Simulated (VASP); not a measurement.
# Sn (Fd-3m) in VASP: notebook

The runs below take Sn through single point, with PBEsol.

All numbers are computed with VASP 6.6.1; they aren't measurements. Logs are shortened: lines on timing, memory, paths and dates and some standing lists are left out, and cuts for length are marked.

## (1) The cell of the first run

Symmetry: Fd-3m, No. 227, cubic system. The conventional cell has a = 6.510 Å, b = 6.510 Å, c = 6.510 Å, α = 90.00°, β = 90.00°, γ = 90.00°. Within 3.7 Å of Sn (site symmetry -43m) lie 4 Sn at 2.82 Å.

This isn't the form of Sn at room conditions, which is tetragonal (white tin).

## (2) Single point, PBEsol

INCAR reads:

```
  PREC = Accurate
  ENCUT = 500
  EDIFF = 1E-6
  ISMEAR = -1
  SIGMA = 0.05
  LREAL = F
  LASPH = T
  NELM = 120
  ALGO = Normal
  ISIF = 2
  LWAVE = F
  LCHARG = F
  GGA = PS
  NBANDS = 21
  GGA_COMPAT = F
```

KPOINTS reads:

```
Automatic mesh
0
Gamma
  9 9 9
```

POSCAR reads:

```
Sn
1.0
    0.0000000000      3.2547562903      3.2547562903
    3.2547562903      0.0000000000      3.2547562903
    3.2547562903      3.2547562903      0.0000000000
Sn
2
Direct
    0.0000000000      0.0000000000      0.0000000000
    0.2500000000      0.2500000000      0.2500000000
```

Potentials or basis: VASP PAW PBE potentials, release 64 (Sn_d).

Run with:

```bash
$ cat potpaw_PBE.64/Sn_d/POTCAR > POTCAR
$ mpirun -np 1 vasp_std > vasp.out
```

OUTCAR:

```text
PREC = Accurate
   ENCUT = 500
   EDIFF = 1E-6
   ISMEAR = -1
   LREAL = F
   LASPH = T
   NELM = 120
   ISIF = 2
   GGA = PS

 ion  position               nearest neighbor table
   1  0.000  0.000  0.000-   2 2.82   2 2.82   2 2.82   2 2.82
   2  0.250  0.250  0.250-   1 2.82   1 2.82   1 2.82   1 2.82

  LATTYP: Found a face centered cubic cell.
 ALAT       =     6.5095125806

  Lattice vectors:

 A1 = (   0.0000000000,   3.2547562903,   3.2547562903)
 A2 = (   3.2547562903,   0.0000000000,   3.2547562903)
 A3 = (   3.2547562903,   3.2547562903,   0.0000000000)

Analysis of symmetry for initial positions (statically):
=====================================================================
 Subroutine PRICEL returns:
 Original cell was already a primitive cell.

 Routine SETGRP: Setting up the symmetry group for a
 face centered cubic supercell.

 Subroutine GETGRP returns: Found 48 space group operations
 (whereof 24 operations were pure point group operations)
 out of a pool of 48 trial point group operations.

The static configuration has the point symmetry T_d .
 The point group associated with its full space group is O_h .

Analysis of symmetry for dynamics (positions and initial velocities):
=====================================================================
 Subroutine PRICEL returns:
 Original cell was already a primitive cell.

 Routine SETGRP: Setting up the symmetry group for a
 face centered cubic supercell.

 Subroutine GETGRP returns: Found 48 space group operations
 (whereof 24 operations were pure point group operations)
 out of a pool of 48 trial point group operations.

The dynamic configuration has the point symmetry T_d .
 The point group associated with its full space group is O_h .

 Subroutine INISYM returns: Found 48 space group operations
 (whereof 24 operations are pure point group operations),
 and found     1 'primitive' translations

----------------------------------------------------------------------------------------

                                     Primitive cell

  volume of cell :      68.9581

  direct lattice vectors                    reciprocal lattice vectors
     0.000000000  3.254756290  3.254756290    -0.153621333  0.153621333  0.153621333
     3.254756290  0.000000000  3.254756290     0.153621333 -0.153621333  0.153621333
     3.254756290  3.254756290  0.000000000     0.153621333  0.153621333 -0.153621333

  length of vectors
     4.602920488  4.602920488  4.602920488     0.266079954  0.266079954  0.266079954

  position of ions in fractional coordinates (direct lattice)
     0.000000000  0.000000000  0.000000000
     0.250000000  0.250000000  0.250000000

  ion indices of the primitive-cell ions
   primitive index   ion index
                 1           1
                 2           2

----------------------------------------------------------------------------------------

 KPOINTS: Automatic mesh

Automatic generation of k-mesh.
 Grid dimensions read from file:
 generate k-points for:    9    9    9

 Generating k-lattice:

  Cartesian coordinates                     Fractional coordinates (reciprocal lattice)
    -0.017069037  0.017069037  0.017069037     0.111111111  0.000000000  0.000000000
     0.017069037 -0.017069037  0.017069037     0.000000000  0.111111111  0.000000000
     0.017069037  0.017069037 -0.017069037     0.000000000  0.000000000  0.111111111

  Length of vectors
     0.029564439  0.029564439  0.029564439

  Shift w.r.t. Gamma in fractional coordinates (k-lattice)
     0.000000000  0.000000000  0.000000000

 Subroutine IBZKPT returns following result:
 ===========================================

 Found     35 irreducible k-points:

 Following reciprocal coordinates:
            Coordinates               Weight
  0.000000  0.000000  0.000000      1.000000
  0.111111  0.000000  0.000000      8.000000
  0.222222  0.000000  0.000000      8.000000
  0.333333  0.000000  0.000000      8.000000
  0.444444  0.000000  0.000000      8.000000
  0.111111  0.111111  0.000000      6.000000
[... 16 lines left out ...]
 -0.333333  0.333333  0.000000     12.000000
  0.444444  0.444444  0.000000      6.000000
 [... further k-points ...]
   k-points           NKPTS =     35   k-points in BZ     NKDIM =     35   number of bands    NBANDS=     21
   number of dos      NEDOS =    301   number of ions     NIONS =      2
   total plane-waves  NPLWV =  46656
   dimension x,y,z NGX =    36 NGY =   36 NGZ =   36
   dimension x,y,z NGXF=    72 NGYF=   72 NGZF=   72
   ions per type =               2
   NGX,Y,Z   is equivalent  to a cutoff of  13.00, 13.00, 13.00 a.u.
   NGXF,Y,Z  is equivalent  to a cutoff of  26.00, 26.00, 26.00 a.u.
 SYSTEM =  unknown system
   PREC   = accura    normal or accurate (medium, high low for compatibility)
   ISTART =      0    job   : 0-new  1-cont  2-samecut
   ICHARG =      2    charge: 1-file 2-atom 10-const
   ISPIN  =      1    spin polarized calculation?
   LNONCOLLINEAR =      F non collinear calculations
   LSORBIT =      F    spin-orbit coupling
   LASPH  =      T    aspherical Exc in radial PAW
   ENCUT  =  500.0 eV  36.75 Ry    6.06 a.u.   8.39  8.39  8.39*2*pi/ulx,y,z
   NELM   =    120;   NELMIN=  2; NELMDL= -5     # of ELM steps
   EDIFF  = 0.1E-05   stopping-criterion for ELM
   LREAL  =      F    real-space projection
   EDIFFG = 0.1E-04   stopping-criterion for IOM
   NSW    =      0    number of steps for IOM
   IBRION =     -1    ionic relax: 0-MD 1-quasi-New 2-CG
   NFREE  =      0    steps in history (QN), initial steepest desc. (CG)
   ISIF   =      2    stress and relaxation
   ISYM   =      2    0-nonsym 1-usesym 2-fastsym
   POTIM  = 0.5000    time-step for ionic-motion
   TEBEG  =    0.0;   TEEND  =   0.0 temperature during run
   PSTRESS=    0.0 pullay stress
   NELECT =      28.0000    total number of electrons
   NUPDOWN=      -1.0000    fix difference up-down
   EMIN   =  10.00;   EMAX   =-10.00  energy-range for DOS
   EFERMI =   0.00;   METHOD = LEGACY
   ISMEAR =    -1;   SIGMA  =   0.05  broadening in eV -4-tet -1-fermi 0-gaus
   EFERMI_NEDOS =   21; number of points for ismear=-14 and -15
   IALGO  =     38    algorithm
   IMIX   =      4    mixing-type and parameters
     AMIX     =   0.40;   BMIX     =  1.00
     AMIX_MAG =   1.60;   BMIX_MAG =  1.00
  volume/ion in A,a.u.               =      34.48       232.68
  Fermi-wavevector in a.u.,A,eV,Ry     =   1.212269  2.290856 19.995072  1.469596
  Thomas-Fermi vector in A             =   2.347758
   LORBIT       =      0    0 simple, 1 ext, 2 COOP (PROOUT), +10 PAW based schemes
   GGA     = PS    functional components
   LHFCALC =     F    Hartree Fock is set to
   AEXX    =    0.0000 exact exchange contribution
   IVDW    =     0    specifies the selected vdW correction
   LEPSILON=     F    determine dielectric tensor
   LRPA    =     F    only Hartree local field effects (RPA)
 non-spin polarized calculation
  energy-cutoff  :      500.00
  volume of cell :       68.96
 maximum number of plane-waves:      1807
 NGX is ok and might be reduce to    36

 number of electron      27.9999995 magnetization

 Free energy of the ion-electron system (eV)
  ---------------------------------------------------
  ext. energy  EPLUGINS =         0.00000000
  ---------------------------------------------------
  free energy    TOTEN  =        -8.45992465 eV

  energy without entropy =       -8.45755192  energy(sigma->0) =       -8.45873829

 E-fermi :   5.3413     XC(G=0):  -9.0254

 val. band max:        5.3315527575   @ k =   0.4444   0.0000   0.0000
 cond. band min:       5.4784219689   @ k =   0.0000   0.0000   0.0000
 fundamental gap:      0.1468692114
 Fermi energy:         5.3412948330

 k-point     1 :       0.0000    0.0000    0.0000
  band No.  band energies     occupation
      1     -16.1889      2.00000
      2     -16.1889      2.00000
      3     -16.1889      2.00000
      4     -16.1297      2.00000
      5     -16.1297      2.00000
      6     -15.8255      2.00000
[... 13 lines left out ...]
     20      13.3404      0.00000
     21      13.3404      0.00000

 k-point     2 :       0.1111    0.0000    0.0000
  band No.  band energies     occupation
      1     -16.1977      2.00000
      2     -16.1977      2.00000
      3     -16.1859      2.00000
      4     -16.1174      2.00000
      5     -16.1174      2.00000
      6     -15.8447      2.00000
[... 13 lines left out ...]
     20      12.5227      0.00000
     21      12.5227      0.00000

 k-point     3 :       0.2222    0.0000    0.0000
  band No.  band energies     occupation
      1     -16.2112      2.00000
      2     -16.2112      2.00000
      3     -16.1783      2.00000
      4     -16.0957      2.00000
      5     -16.0957      2.00000
      6     -15.8650      2.00000
[... 13 lines left out ...]
     20      12.1855      0.00000
     21      12.1855      0.00000

 k-point     4 :       0.3333    0.0000    0.0000
  band No.  band energies     occupation
      1     -16.2201      2.00000
      2     -16.2201      2.00000
      3     -16.1692      2.00000
      4     -16.0789      2.00000
      5     -16.0789      2.00000
      6     -15.8785      2.00000
[... 13 lines left out ...]
     20      12.6760      0.00000
     21      12.6760      0.00000

 k-point     5 :       0.4444    0.0000    0.0000
  band No.  band energies     occupation
      1     -16.2240      2.00000
      2     -16.2240      2.00000
      3     -16.1631      2.00000
      4     -16.0710      2.00000
      5     -16.0710      2.00000
      6     -15.8842      2.00000
[... 13 lines left out ...]
     20      13.7693      0.00000
     21      13.7693      0.00000

 k-point     6 :       0.1111    0.1111    0.0000
  band No.  band energies     occupation
      1     -16.1957      2.00000
      2     -16.1957      2.00000
      3     -16.1955      2.00000
      4     -16.1201      2.00000
      5     -16.1045      2.00000
      6     -15.8705      2.00000
[... 13 lines left out ...]
     20      11.6426      0.00000
     21      13.4768      0.00000

 k-point     7 :       0.2222    0.1111    0.0000
  band No.  band energies     occupation
      1     -16.2132      2.00000
      2     -16.2061      2.00000
      3     -16.1849      2.00000
      4     -16.1037      2.00000
      5     -16.0804      2.00000
      6     -15.8970      2.00000
[... 13 lines left out ...]
     20      12.0426      0.00000
     21      13.0725      0.00000
[... 291 lines left out ...]
      1     -16.2281      2.00000
      2     -16.2281      2.00000
      3     -16.1743      2.00000
      4     -16.0501      2.00000
      5     -16.0063      2.00000
      6     -15.9872      2.00000
[... 13 lines left out ...]
     20      14.5763      0.00000
     21      14.6254      0.00000

 k-point    21 :       0.4444    0.3333    0.0000
  band No.  band energies     occupation
      1     -16.2424      2.00000
      2     -16.2344      2.00000
      3     -16.1452      2.00000
      4     -16.0319      2.00000
      5     -16.0256      2.00000
      6     -15.9620      2.00000
[... 13 lines left out ...]
     20      14.6645      0.00000
     21      15.1210      0.00000

 k-point    22 :      -0.4444    0.3333    0.0000
  band No.  band energies     occupation
      1     -16.2577      2.00000
      2     -16.2385      2.00000
      3     -16.1129      2.00000
      4     -16.0263      2.00000
      5     -16.0027      2.00000
      6     -15.9650      2.00000
[... 13 lines left out ...]
     20      13.9066      0.00000
     21      15.5969      0.00000

 k-point    23 :      -0.3333    0.3333    0.0000
  band No.  band energies     occupation
      1     -16.2622      2.00000
      2     -16.2394      2.00000
      3     -16.1058      2.00000
      4     -16.0077      2.00000
      5     -15.9998      2.00000
      6     -15.9789      2.00000
[... 13 lines left out ...]
     20      12.7105      0.00000
     21      15.9367      0.00000

 k-point    24 :       0.4444    0.4444    0.0000
  band No.  band energies     occupation
      1     -16.2380      2.00000
      2     -16.2380      2.00000
      3     -16.1334      2.00000
      4     -16.0753      2.00000
      5     -15.9987      2.00000
      6     -15.9444      2.00000
[... 13 lines left out ...]
     20      15.1380      0.00000
     21      15.5478      0.00000

 [... further k-points ...]

------------------------ aborting loop because EDIFF is reached ----------------------------------------

  FORCE on cell =-STRESS in cart. coord.  units (eV):
  Direction    XX          YY          ZZ          XY          YZ          ZX
  --------------------------------------------------------------------------------------
  -------------------------------------------------------------------------------------
  Total        0.2372402      0.2372402      0.2372402      0.0000000      0.0000000      0.0000000
  in kB        5.5120535      5.5120535      5.5120535      0.0000000      0.0000000      0.0000000
  external PRESSURE =       5.5120535 kB  Pullay stress =       0.0000000 kB

 VOLUME and BASIS-vectors are now :
 -----------------------------------------------------------------------------
  energy-cutoff  :      500.00
  volume of cell :       68.96
      direct lattice vectors                 reciprocal lattice vectors
     0.000000000  3.254756290  3.254756290    -0.153621333  0.153621333  0.153621333
     3.254756290  0.000000000  3.254756290     0.153621333 -0.153621333  0.153621333
     3.254756290  3.254756290  0.000000000     0.153621333  0.153621333 -0.153621333

 POSITION                                       TOTAL-FORCE (eV/Angst)
 -----------------------------------------------------------------------------------
      0.00000      0.00000      0.00000        -0.000000     -0.000000     -0.000000
      1.62738      1.62738      1.62738         0.000000      0.000000      0.000000
 -----------------------------------------------------------------------------------
    total drift:                                0.000000      0.000000      0.000000

  FREE ENERGIE OF THE ION-ELECTRON SYSTEM (eV)
  ---------------------------------------------------
  free  energy   TOTEN  =        -8.4599246468 eV

  energy  without entropy=       -8.4575519236  energy(sigma->0) =       -8.45873829
```

Run time: 55 s. Hardware: 1 thread of Intel Xeon 8481C, shared host; peak memory 0.21 GiB.

Results:

```
Free energy            : -8.4599 eV
Pressure               : 0.6 GPa
Band gap on the k mesh : zero (bands 14 and 15 overlap by 0.15 eV)
```

Caveat: the PAW data sets were made with another functional, which shifts forces and pressure a little; spin-orbit coupling is left out, which moves the levels of the heavy elements.

(Part 1 of 2 ends here.)

The gap in the log of VASP goes by the Fermi energy; the results here count the filled bands.